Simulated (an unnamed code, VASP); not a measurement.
## Two plane-wave programs on Ag2O

File POSCAR:

```
Ag2O
1.0
    4.8495024485      0.0000000000      0.0000000000
    0.0000000000      4.8495024485      0.0000000000
    0.0000000000      0.0000000000      4.8495024485
Ag O
4 2
Direct
    0.2500000000      0.2500000000      0.2500000000
    0.2500000000      0.7500000000      0.7500000000
    0.7500000000      0.7500000000      0.2500000000
    0.7500000000      0.2500000000      0.7500000000
    0.0000000000      0.0000000000      0.0000000000
    0.5000000000      0.5000000000      0.5000000000
```

The input INCAR.step1:

```
PREC = Accurate
ENCUT = 660
ISMEAR = 0
SIGMA = 0.01
LREAL = False
LASPH = True
NELM = 120
NBANDS = 37
GGA = PE
ALGO = Normal
EDIFF = 1E-5
LWAVE = True
LCHARG = False
GGA_COMPAT = False
```

Contents of INCAR.step2:

```
PREC = Accurate
ENCUT = 660
EDIFF = 1E-6
ISMEAR = 0
SIGMA = 0.01
LREAL = False
LASPH = True
NELM = 120
ALGO = Normal
ISIF = 2
LWAVE = False
LCHARG = True
METAGGA = R2SCAN
LMIXTAU = True
LELF = True
LVHAR = True
NBANDS = 37
ISTART = 1
GGA_COMPAT = False
```

File KPOINTS:

```
regular mesh
0
Gamma
  8 8 8
```

Input for the unnamed code:

```yaml
crystal:
  lattice:
    - [4.8495024485, 0.0, 0.0]
    - [0.0, 4.8495024485, 0.0]
    - [0.0, 0.0, 4.8495024485]
  atoms:
    - { symbol: Ag, position: [0.25, 0.25, 0.25] }
    - { symbol: Ag, position: [0.25, 0.75, 0.75] }
    - { symbol: Ag, position: [0.75, 0.75, 0.25] }
    - { symbol: Ag, position: [0.75, 0.25, 0.75] }
    - { symbol: O, position: [0.0, 0.0, 0.0] }
    - { symbol: O, position: [0.5, 0.5, 0.5] }
basis:
  ecutwfc: 500
kpoints:
  mp_grid: { grid: [8, 8, 8] }
hamiltonian:
  xc: r2scan
scf:
  occupations: { method: gaussian, width: 0.01 }
output:
  forces: true
  stress: true
  eigenvalues: true
```

Alike in both runs: task single point; functional r2SCAN; k mesh 8 × 8 × 8; occupations gaussian, width 0.01 eV; no spin polarisation.

|  | VASP | unnamed code |
| --- | --- | --- |
| version | VASP 6.6.1 | unnamed code |
| potentials or method | VASP PAW PBE potentials, release 64 (Ag, O) | scalar-relativistic, plane waves, PAW |
| plane-wave cutoff (eV) | 660 | 500 |
| valence electrons in the cell | 56 | 88 |

The unnamed code gave:

```
gap on the k mesh at the Fermi level (eV) : 0.17
least direct gap on the mesh (eV)         : 0.17
pressure (GPa)                            : -4.1
```

What did VASP give for the same quantities?

gap on the k mesh at the Fermi level (eV): 0.16; least direct gap on the mesh (eV): 0.16; pressure (GPa): -4.3.

VASP's potentials were made for PBE, not for r2SCAN. With one functional, cell and mesh, what is left measures potentials, basis and numerics. VASP's potentials hold 56 valence electrons a cell and the unnamed code's 88, so a difference there can come from the potentials and not from the codes.

How long it took:

- unnamed code: 14 s of wall time on 2 threads of an Arm Neoverse V1, started by `dft run input.yaml --threads 2 --pin off --max-ram 5120MiB --backend cpu --events-out ev --progress --plain --runs-dir out`.

Each time is that of a single run on a host shared with other jobs, which can slow it. A run may also have computed things that aren't shown. The unnamed code was a development build. These times show the scale of the cost.
